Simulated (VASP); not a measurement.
# MoSeS in VASP: single point with PBEsol+D4

Aim: the single point of MoSeS with PBEsol+D4.

Program: VASP 6.6.1. These are calculated values, not measurements. Logs are shortened: lines on timing, memory, paths and dates and some standing lists are left out, and cuts for length are marked.

## 1. The cell of the first run

The cell holds a slab with vacuum, 3 atoms: a = 3.131 Å, b = 3.131 Å, c = 24.540 Å, α = 90.00°, β = 90.00°, γ = 120.00°.

## 2. Single point, PBEsol+D4

INCAR reads:

```
SYSTEM = MoSeS
PREC = Accurate ; ENCUT = 400
EDIFF = 1E-6 ; ISMEAR = 0
SIGMA = 0.04 ; LREAL = .FALSE.
LASPH = .TRUE. ; NELM = 120
ALGO = Normal ; ISIF = 2
LWAVE = .FALSE. ; LCHARG = .FALSE.
LDIPOL = .TRUE. ; IDIPOL = 3
DIPOL = 0.5 0.5 0.622 ; GGA = PS
IVDW = 13 ; NBANDS = 20
GGA_COMPAT = .FALSE. ; NELMDL = -8
```

KPOINTS reads:

```
Automatic mesh
0
G
  12 12 1
  0 0 0
```

POSCAR reads:

```
MoSeS
1.0
    3.1307378607      0.0000000000      0.0000000000
   -1.5653689303      2.7112985199      0.0000000000
    0.0000000000      0.0000000000     24.5400000000
S Mo Se
1 1 1
Direct
    0.3333333333      0.6666666667      0.5561871235
    0.6666666667      0.3333333333      0.6192266840
    0.3333333333      0.6666666667      0.6893758810
```

Potentials or basis: VASP PAW PBE potentials, release 64 (S, Mo_sv, Se).

Launch:

```
$ cat potpaw_PBE.64/S/POTCAR potpaw_PBE.64/Mo_sv/POTCAR potpaw_PBE.64/Se/POTCAR > POTCAR
$ mpirun -np 1 vasp_std > vasp.out
```

OUTCAR:

```text
SYSTEM = MoSeS
   PREC = Accurate
   ENCUT = 400
   EDIFF = 1E-6
   ISMEAR = 0
   LREAL = .FALSE.
   LASPH = .TRUE.
   NELM = 120
   ISIF = 2
   GGA = PS
   IVDW = 13
   NELMDL = -8

 ion  position               nearest neighbor table
   1  0.333  0.667  0.556-   2 2.38   2 2.38   2 2.38
   2  0.667  0.333  0.619-   1 2.38   1 2.38   1 2.38   3 2.50   3 2.50   3 2.50
   3  0.333  0.667  0.689-   2 2.50   2 2.50   2 2.50

  LATTYP: Found a hexagonal cell.
 ALAT       =     3.1307378607
 C/A-ratio  =     7.8384077786

  Lattice vectors:

 A1 = (   3.1307378607,   0.0000000000,   0.0000000000)
 A2 = (  -1.5653689303,   2.7112985199,   0.0000000000)
 A3 = (   0.0000000000,   0.0000000000,  24.5400000000)

Analysis of symmetry for initial positions (statically):
=====================================================================
 Subroutine PRICEL returns:
 Original cell was already a primitive cell.

 Routine SETGRP: Setting up the symmetry group for a
 hexagonal supercell.

 Subroutine GETGRP returns: Found  6 space group operations
 (whereof  6 operations were pure point group operations)
 out of a pool of 24 trial point group operations.

The static configuration has the point symmetry C_3v.

Analysis of symmetry for dynamics (positions and initial velocities):
=====================================================================
 Subroutine PRICEL returns:
 Original cell was already a primitive cell.

 Routine SETGRP: Setting up the symmetry group for a
 hexagonal supercell.

 Subroutine GETGRP returns: Found  6 space group operations
 (whereof  6 operations were pure point group operations)
 out of a pool of 24 trial point group operations.

The dynamic configuration has the point symmetry C_3v.

 Subroutine INISYM returns: Found  6 space group operations
 (whereof  6 operations are pure point group operations),
 and found     1 'primitive' translations

----------------------------------------------------------------------------------------

                                     Primitive cell

  volume of cell :     208.3045

  direct lattice vectors                    reciprocal lattice vectors
     3.130737861  0.000000000  0.000000000     0.319413520  0.184413482  0.000000000
    -1.565368930  2.711298520  0.000000000     0.000000000  0.368826963  0.000000000
     0.000000000  0.000000000 24.540000000     0.000000000  0.000000000  0.040749796

  length of vectors
     3.130737861  3.130737861 24.540000000     0.368826963  0.368826963  0.040749796

  position of ions in fractional coordinates (direct lattice)
     0.333333333  0.666666667  0.556187124
     0.666666667  0.333333333  0.619226684
     0.333333333  0.666666667  0.689375881

[... 81 lines left out ...]
   PSTRESS=    0.0 pullay stress
   NELECT =      26.0000    total number of electrons
   NUPDOWN=      -1.0000    fix difference up-down
   EMIN   =  10.00;   EMAX   =-10.00  energy-range for DOS
   EFERMI =   0.00;   METHOD = LEGACY
   ISMEAR =     0;   SIGMA  =   0.04  broadening in eV -4-tet -1-fermi 0-gaus
   EFERMI_NEDOS =   21; number of points for ismear=-14 and -15
   IALGO  =     38    algorithm
   IMIX   =      4    mixing-type and parameters
     AMIX     =   0.40;   BMIX     =  1.00
     AMIX_MAG =   1.60;   BMIX_MAG =  1.00
  volume/ion in A,a.u.               =      69.43       468.57
  Fermi-wavevector in a.u.,A,eV,Ry     =   0.818150  1.546080  9.107330  0.669370
  Thomas-Fermi vector in A             =   1.928726
   LORBIT       =      0    0 simple, 1 ext, 2 COOP (PROOUT), +10 PAW based schemes
   GGA     = PS    functional components
   LHFCALC =     F    Hartree Fock is set to
   AEXX    =    0.0000 exact exchange contribution
   IVDW    =    13    specifies the selected vdW correction
   LEPSILON=     F    determine dielectric tensor
   LRPA    =     F    only Hartree local field effects (RPA)
 non-spin polarized calculation
 Gauss-broadening in eV      SIGMA  =   0.04
  energy-cutoff  :      400.00
  volume of cell :      208.30
 maximum number of plane-waves:      3809
   NGX = 11   NGY = 11   NGZ = 81

 dipolmoment           0.000000      0.000000      0.000019 electrons x Angstroem

 number of electron      26.0000006 magnetization

 dipolmoment           0.000000      0.000000     -0.033799 electrons x Angstroem

 Free energy of the ion-electron system (eV)
  ---------------------------------------------------
  ext. energy  EPLUGINS =         0.00000000
  ---------------------------------------------------
  free energy    TOTEN  =       -22.43066663 eV

  energy without entropy =      -22.43066663  energy(sigma->0) =      -22.43066663

 E-fermi :  -2.1401     XC(G=0):  -3.3092

 val. band max:       -2.3278139064   @ k =   0.3333   0.3333   0.0000
 cond. band min:      -0.6841712154   @ k =   0.1667   0.1667   0.0000
 fundamental gap:      1.6436426910
 Fermi energy:        -2.1400691644

 k-point     1 :       0.0000    0.0000    0.0000
  band No.  band energies     occupation
      1     -62.9291      2.00000
      2     -37.2006      2.00000
      3     -36.8646      2.00000
      4     -36.8646      2.00000
      5     -16.9535      2.00000
      6     -15.5760      2.00000
[... 426 lines left out ...]
     19       4.8960      0.00000
     20       7.1380      0.00000

------------------------ aborting loop because EDIFF is reached ----------------------------------------

 vacuum level on the upper side and lower side of the slab       (xc-potential included)        -0.362         0.341

  DFT-D4 for vdW energy calculation

  Edisp (eV):   -0.55892

  FORCE on cell =-STRESS in cart. coord.  units (eV):
  Direction    XX          YY          ZZ          XY          YZ          ZX
  --------------------------------------------------------------------------------------
  -------------------------------------------------------------------------------------
  Total       1.56142     1.56142     0.02731     0.00000     0.00000     0.00000
  in kB      12.00971    12.00971     0.21007     0.00000     0.00000     0.00000
  external pressure =        8.08 kB  Pullay stress =        0.00 kB

 VOLUME and BASIS-vectors are now :
 -----------------------------------------------------------------------------
  energy-cutoff  :      400.00
  volume of cell :      208.30
      direct lattice vectors                 reciprocal lattice vectors
     3.130737861  0.000000000  0.000000000     0.319413520  0.184413482  0.000000000
    -1.565368930  2.711298520  0.000000000     0.000000000  0.368826963  0.000000000
     0.000000000  0.000000000 24.540000000     0.000000000  0.000000000  0.040749796

 POSITION                                       TOTAL-FORCE (eV/Angst)
 -----------------------------------------------------------------------------------
     -0.00000      1.80753     13.64883         0.000000     -0.000000     -0.013421
      1.56537      0.90377     15.19582        -0.000000      0.000000     -0.053519
     -0.00000      1.80753     16.91728        -0.000000      0.000000      0.066940
 -----------------------------------------------------------------------------------
    total drift:                               -0.000001      0.000001     -0.000128

  FREE ENERGIE OF THE ION-ELECTRON SYSTEM (eV)
  ---------------------------------------------------
  free  energy   TOTEN  =       -22.9895890732 eV

  energy  without entropy=      -22.9895890732  energy(sigma->0) =      -22.98958907

 vacuum level on the upper side and lower side of the slab         2.877         3.598
```

Wall time 80 s (1 thread of Intel Xeon (Emerald Rapids), shared host); peak memory 0.27 GiB.

What came out:

- Free energy: -22.9896 eV
- Largest force: 0.067 eV/Å
- Band gap on the k mesh: 1.64 eV (least direct gap 1.97 eV)
- Dispersion energy per atom: -0.186 eV

Forces on the atoms (eV/Å):
```
S    0.000  0.000 -0.013
Mo   0.000  0.000 -0.054
Se   0.000  0.000  0.067
```

Levels at points of the mesh, in eV from the valence-band top:
```tsv
k point	band 10	band 11	band 12	band 13	band 14	band 15	band 16	band 17
(0.00, 0.00, 0.00)	-2.28	-0.99	-0.99	-0.35	3.12	3.12	3.52	3.52
(0.50, 0.00, 0.00)	-2.96	-2.15	-0.72	-0.47	2.51	2.78	3.86	4.47
```

Caveat: the PAW data sets were made with another functional, which shifts forces and pressure a little.
